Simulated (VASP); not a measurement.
Crystal: CoSi.

```
Co Si
1.0
     4.43085    0.00000    0.00000
     0.00000    4.43085    0.00000
     0.00000    0.00000    4.43085
Co Si
4 4
Direct
  0.14502 0.14502 0.14502
  0.35498 0.85498 0.64502
  0.64502 0.35498 0.85498
  0.85498 0.64502 0.35498
  0.84316 0.84316 0.84316
  0.65684 0.15684 0.34316
  0.34316 0.65684 0.15684
  0.15684 0.34316 0.65684
```

| Quantity | Value |
| --- | --- |
| Program | VASP 6.6.1 |
| Task | relaxation of cell and atoms |
| Functional | PBEsol |
| Potentials or basis | VASP PAW PBE potentials, release 64 (Co, Si) |
| Cutoff | 600 eV |
| k mesh | 8 × 8 × 8 |
| Occupations | gaussian, width 0.1 eV |
| Spin | no spin polarisation |

At the start: pressure -6.9 GPa; volume 10.87 Å³/atom.

Where does the relaxation end?

Over 13 steps the energy falls by 7.1 meV/atom and the volume is 10.55 Å³/atom (-3.0 %); space group P2_13 (No. 198, to 0.1 Å) before and after.

The path:
```
step  energy change (eV)  largest force (eV/Å)  pressure (GPa)  volume (Å³)
   1              0.0000                0.0247           -6.85        86.99
   2              0.0432                0.1521           10.34        81.26
   3             -0.0560                0.0500           -0.07        84.46
   4             -0.0560                0.0515            0.08        84.41
   5             -0.0564                0.0333            0.10        84.40
   6             -0.0567                0.0068            0.13        84.37
   7             -0.0566                0.0036           -0.26        84.49
   8             -0.0567                0.0059           -0.01        84.40
   9             -0.0567                0.0058           -0.01        84.41
  10             -0.0567                0.0047           -0.13        84.45
  11             -0.0567                0.0057           -0.03        84.41
  12             -0.0567                0.0058           -0.02        84.41
  13             -0.0567                0.0011            0.01        84.40
```

Final structure:
```yaml
crystal:
  lattice:
    - [4.38654, 0.00000, 0.00000]
    - [0.00000, 4.38654, 0.00000]
    - [0.00000, 0.00000, 4.38654]
  atoms:
    - { symbol: Co, position: [0.14575, 0.14575, 0.14575] }
    - { symbol: Co, position: [0.35425, 0.85425, 0.64575] }
    - { symbol: Co, position: [0.64575, 0.35425, 0.85425] }
    - { symbol: Co, position: [0.85425, 0.64575, 0.35425] }
    - { symbol: Si, position: [0.84333, 0.84333, 0.84333] }
    - { symbol: Si, position: [0.65667, 0.15667, 0.34333] }
    - { symbol: Si, position: [0.34333, 0.65667, 0.15667] }
    - { symbol: Si, position: [0.15667, 0.34333, 0.65667] }
```

Caveat: the PAW data sets were made with another functional, which shifts forces and pressure a little.

The PBEsol cell relaxation behind this (8 atoms in its input) needed 15 min (wall time) on one MPI rank of AMD EPYC 9R14 (Zen 4). Launch command: `mpirun -np 1 vasp_std > vasp.out`. The host was shared, so the time is rough.
